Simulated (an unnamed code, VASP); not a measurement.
## One calculation of Li4Nb3FeO12, two programs

INCAR

```
PREC = Accurate ; ENCUT = 520
EDIFF = 1E-6 ; ISMEAR = 0
SIGMA = 0.05 ; LREAL = Auto
LASPH = T ; NELM = 150
ALGO = Normal ; ISIF = 2
LWAVE = F ; LCHARG = F
ISPIN = 2 ; MAGMOM = 0 0 0 0 3 0 0 0 0 0 0 0 0 0 0 0 0 0 0 0
LORBIT = 11 ; LMAXMIX = 4
LDAU = T ; LDAUTYPE = 2
LDAUL = -1 2 -1 -1 ; LDAUU = 0 6 0 0
LDAUJ = 0 0 0 0 ; LDAUPRINT = 1
GGA = PS ; NBANDS = 86
KPAR = 4
```

Contents of KPOINTS:

```
Automatic mesh
0
Gamma
  2 4 4
```

POSCAR

```
Li4Nb3FeO12
1.0
    5.1516015000      2.9742785000      9.2460000000
   -2.5758008000      1.4871393000      4.6230000000
    0.0000000000     -2.9742785000      4.6230000000
Li Fe Nb O
4 1 3 12
Direct
    0.1345288461      0.2887421678      0.2946669758
    0.6526673053      0.2697027240      0.2753589414
    0.3854382909      0.7856548798      0.7816133924
    0.8929599017      0.7781423793      0.7810967820
    0.9972103303      0.9976926322      0.9961939019
    0.5008326418      0.9958190093      0.9986100141
    0.2425697887      0.5037020758      0.5061052518
    0.7567926026      0.4954244722      0.4931481108
    0.0539745833      0.3362289600      0.7358956739
    0.5644080411      0.3471632838      0.7155994850
    0.3587598099      0.1235174796      0.3487372769
    0.8688964847      0.1140260608      0.3329832896
    0.1628957520      0.7375226160      0.1221508599
    0.6790272395      0.7197976437      0.1135374178
    0.1071754069      0.8541460929      0.6342251239
    0.6126590053      0.8503347816      0.6127839093
    0.4224607075      0.6190124443      0.2193534704
    0.9282267635      0.6308070978      0.2205128294
    0.3059205144      0.2252757534      0.8536038340
    0.8162359845      0.2145674459      0.8511034596
```

Input for the unnamed code:

```yaml
crystal:
  lattice:
    - [5.1516015, 2.9742785, 9.246]
    - [-2.5758008, 1.4871393, 4.623]
    - [0.0, -2.9742785, 4.623]
  atoms:
    - { symbol: Li, position: [0.1345288461, 0.2887421678, 0.2946669758] }
    - { symbol: Li, position: [0.6526673053, 0.269702724, 0.2753589414] }
    - { symbol: Li, position: [0.3854382909, 0.7856548798, 0.7816133924] }
    - { symbol: Li, position: [0.8929599017, 0.7781423793, 0.781096782] }
    - { symbol: Fe, position: [0.9972103303, 0.9976926322, 0.9961939019], spin: 3.0 }
    - { symbol: Nb, position: [0.5008326418, 0.9958190093, 0.9986100141] }
    - { symbol: Nb, position: [0.2425697887, 0.5037020758, 0.5061052518] }
    - { symbol: Nb, position: [0.7567926026, 0.4954244722, 0.4931481108] }
    - { symbol: O, position: [0.0539745833, 0.33622896, 0.7358956739] }
    - { symbol: O, position: [0.5644080411, 0.3471632838, 0.715599485] }
    - { symbol: O, position: [0.3587598099, 0.1235174796, 0.3487372769] }
    - { symbol: O, position: [0.8688964847, 0.1140260608, 0.3329832896] }
    - { symbol: O, position: [0.162895752, 0.737522616, 0.1221508599] }
    - { symbol: O, position: [0.6790272395, 0.7197976437, 0.1135374178] }
    - { symbol: O, position: [0.1071754069, 0.8541460929, 0.6342251239] }
    - { symbol: O, position: [0.6126590053, 0.8503347816, 0.6127839093] }
    - { symbol: O, position: [0.4224607075, 0.6190124443, 0.2193534704] }
    - { symbol: O, position: [0.9282267635, 0.6308070978, 0.2205128294] }
    - { symbol: O, position: [0.3059205144, 0.2252757534, 0.853603834] }
    - { symbol: O, position: [0.8162359845, 0.2145674459, 0.8511034596] }
basis:
  ecutwfc: 420
  ecutrho_ratio: 4
kpoints:
  mp_grid: { grid: [2, 4, 4] }
hamiltonian:
  xc: pbesol
  hubbard: { sites: [{ site: 4, l: d, u_eff: 6.0 }] }
scf:
  occupations: { method: gaussian, width: 0.05 }
  lower_state_search: "off"
  max_iter: 150
output:
  forces: true
  stress: true
  eigenvalues: true
  populations: true
  hubbard: { sites: [{ site: 4, l: d }] }
magnetization:
  spin_polarized: true
```

Alike in both runs: task single point; functional PBEsol; k mesh 2 × 4 × 4; occupations gaussian, width 0.05 eV; collinear spin; Hubbard terms Fe d U = 6.0 eV.

```csv
,VASP,unnamed code
version,VASP 6.6.1,unnamed code
potentials or method,"VASP PAW PBE potentials, release 64 (Li_sv, Fe, Nb_sv, O)","scalar-relativistic, plane waves, PAW"
plane-wave cutoff (eV),520,420
valence electrons in the cell,131,139
```

```tsv
	VASP	unnamed code	unnamed code less VASP
gap on the k mesh at the Fermi level (eV)	0.49	0.67	+0.187
least direct gap on the mesh (eV)	0.53	0.71	+0.177
rms of the force components (eV/Å)	0.169	0.194	+0.0243
net moment per atom (μB)	0.15	0.15	0.000
size of the moment on the site where the two differ most (μB)	3.43	2.98	-0.455
```

VASP's potentials were made for PBE, not for PBEsol. Site moments also hang on the region over which each program counts them. The programs project onto different local orbitals, so the same U acts differently, and such runs can settle in different states. Atom by atom the forces differ by 0.039 eV/Å (rms over components). VASP's potentials hold 131 valence electrons a cell and the unnamed code's 139, so a difference there can come from the potentials and not from the codes.

Noted on VASP's run: the cutoff is under 1.25 times that of the potentials, so the pressure is a little rough.

Run times:

|  | unnamed code | VASP |
| --- | --- | --- |
| wall time | 22 s | not given |
| run on | 8 threads | 4 cores (one MPI rank each) |
| processor | Intel Xeon at 2.7 GHz | virtual AMD Turin |
| launch command | `dft run input.yaml --threads 8 --pin off --max-ram 16384MiB --backend cpu --events-out ev --progress --plain --runs-dir out` | `mpirun -np 4 vasp_std > vasp.out` |

Each run was timed once on a host shared with other jobs, which can slow it. A time includes anything else that the run computed. The unnamed code was a development build. These times show the scale of the cost.
